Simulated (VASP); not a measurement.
Write the native input for VASP 6.6.1 that does the following.

| Quantity | Value |
| --- | --- |
| Task | single point |
| Functional | PBEsol |
| Potentials or basis | VASP PAW PBE potentials, release 64 (C) |
| Cutoff | 520 eV |
| k mesh | 1 × 1 × 1, shifted |
| Occupations | fermi-dirac, width 0.05 eV |
| Spin | no spin polarisation |
| Dipole correction | no |
| Further INCAR settings | LREAL = Auto; ALGO = Normal; EDIFF = 1e-06; NBANDS = 168; ISYM = -1 |

The structure of C (a cell with a defect) lies in POSCAR:

```
C
1.0
    7.1076060000      0.0000000000      0.0000000000
    0.0000000000      7.1076060000      0.0000000000
    0.0000000000      0.0000000000      7.1076060000
C
65
Direct
    0.0001740000      0.9998820000      0.9999680000
    0.9999870000      0.9999030000      0.4996570000
    0.0001590000      0.4999510000      0.9998820000
    0.0001380000      0.4999040000      0.5000920000
    0.5000790000      0.9998870000      0.0000330000
    0.5000000000      0.9999230000      0.5000030000
    0.5000900000      0.4998430000      0.0002320000
    0.5000700000      0.4100900000      0.4994320000
    0.1249420000      0.1261890000      0.1251230000
    0.1218540000      0.1234200000      0.6258740000
    0.1254800000      0.6248580000      0.1258140000
    0.1291680000      0.6236460000      0.6222790000
    0.6255220000      0.1205190000      0.1193430000
    0.6275720000      0.1196800000      0.6279040000
    0.6242270000      0.6258720000      0.1248690000
    0.6235030000      0.6529890000      0.6411760000
    0.2496460000      0.2501310000      0.0006200000
    0.2472110000      0.2423660000      0.5013870000
    0.2492910000      0.7497300000      0.9996010000
    0.2465600000      0.7586920000      0.4975200000
    0.7507780000      0.2499340000      0.9993000000
    0.7536060000      0.2412100000      0.4975700000
    0.7507080000      0.7496710000      0.0006780000
    0.7527380000      0.7575280000      0.5018070000
    0.3766500000      0.3742540000      0.1248390000
    0.3769580000      0.3472820000      0.6404350000
    0.3751330000      0.8797880000      0.1196120000
    0.3731320000      0.8806460000      0.6280190000
    0.8752200000      0.3754430000      0.1257190000
    0.8715870000      0.3766440000      0.6223880000
    0.8758480000      0.8741370000      0.1251980000
    0.8786940000      0.8767340000      0.6259200000
    0.2478490000      0.9990880000      0.2479500000
    0.2477960000      0.0011050000      0.7518810000
    0.2550770000      0.5029040000      0.2522260000
    0.2555700000      0.4972110000      0.7481980000
    0.7522840000      0.0007310000      0.2478690000
    0.7523490000      0.9987420000      0.7520750000
    0.7453250000      0.4965630000      0.2518770000
    0.7447400000      0.5027820000      0.7480560000
    0.3733820000      0.1197300000      0.3722970000
    0.3752600000      0.1206700000      0.8810300000
    0.3749300000      0.6544640000      0.3606920000
    0.3764090000      0.6261660000      0.8762900000
    0.8790290000      0.1230980000      0.3747060000
    0.8759440000      0.1260460000      0.8752180000
    0.8716380000      0.6232930000      0.3779170000
    0.8751540000      0.6247730000      0.8745800000
    0.0020960000      0.2512420000      0.2506800000
    0.9981940000      0.2514800000      0.7491990000
    0.9980900000      0.7484960000      0.2507880000
    0.0021910000      0.7483470000      0.7491870000
    0.4996300000      0.2363320000      0.2387510000
    0.5012240000      0.2362000000      0.7610900000
    0.5008200000      0.7632990000      0.2389840000
    0.4994380000      0.7636180000      0.7617500000
    0.1290960000      0.3769420000      0.3779660000
    0.1258450000      0.3755820000      0.8745690000
    0.1216130000      0.8774020000      0.3746660000
    0.1248430000      0.8742610000      0.8752490000
    0.6252310000      0.3455240000      0.3603920000
    0.6244110000      0.3742560000      0.8759530000
    0.6273160000      0.8803720000      0.3725120000
    0.6254910000      0.8796410000      0.8810790000
    0.4997370000      0.5899640000      0.4997840000
```

These files were run (other wordings do the same):

INCAR

```
SYSTEM = C
ALGO     = Normal         ! electronic algorithm
EDIFF    = 1E-6           ! SCF threshold, eV
ENCUT    = 520            ! plane-wave cutoff, eV
GGA      = PS             ! functional
GGA_COMPAT= .FALSE.      
ISIF     = 2              ! what is computed and relaxed
ISMEAR   = -1             ! smearing method
ISYM     = -1           
LASPH    = .TRUE.         ! aspherical terms in the spheres
LCHARG   = .TRUE.         ! write CHGCAR
LELF     = .TRUE.         ! ELF
LREAL    = Auto         
LVHAR    = .TRUE.       
LWAVE    = .FALSE.        ! write WAVECAR
NBANDS   = 168            ! bands
NELM     = 120            ! most SCF steps
PREC     = Accurate       ! precision mode
SIGMA    = 0.05           ! smearing width, eV
```

KPOINTS

```
explicit points
1
Reciprocal
  0.25000000   0.25000000   0.25000000 1
```

Potentials or basis: VASP PAW PBE potentials, release 64 (C).

The run is started by

```sh
$ cat potpaw_PBE.64/C/POTCAR > POTCAR
$ mpirun -np 1 vasp_std > vasp.out
```

Results of the run:

- Pressure: 14.4 GPa
- Largest force: 0.049 eV/Å
- Band gap on the k mesh: 0.82 eV

Caveat: the PAW data sets were made with another functional, which shifts forces and pressure a little.

Wall time 110 s on 1 thread of Intel(R) Xeon(R) Platinum 8488C (Sapphire Rapids), with other jobs on the host, peak memory 0.36 GiB.
